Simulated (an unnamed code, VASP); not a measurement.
## Two plane-wave programs on Ti

```xyz
2
Lattice="0.0000 2.7501 2.7501 2.7501 0.0000 2.7501 2.7501 2.7501 0.0000" Properties=species:S:1:pos:R:3 pbc="T T T"
Ti    0.6875    0.6875    0.6875
Ti    4.8127    4.8127    4.8127
```

Alike in both runs: task single point; functional LDA; k mesh 11 × 11 × 11; occupations fermi-dirac, width 0.1 eV; no spin polarisation.

```csv
,VASP,unnamed code
version,VASP 6.6.1,unnamed code
potentials or method,"VASP PAW LDA potentials, release 64 (Ti_sv), cutoff 520 eV","plane waves (420 eV) with PAW, scalar-relativistic"
valence electrons in the cell,24,24
```

|  | VASP | unnamed code | unnamed code less VASP |
| --- | --- | --- | --- |
| pressure (GPa) | -2.2 | -2.5 | -0.29 |

LDA's correlation is that of Perdew and Zunger in VASP and of Perdew and Wang (1992) in the unnamed code.

How long it took:

- unnamed code: 1.1 s of wall time on 2 threads of an Arm Neoverse V1.

Each time is that of a single run on a shared host, so it is rough. A time includes anything else that the run computed. The unnamed code was a development build. These times show the scale of the cost.
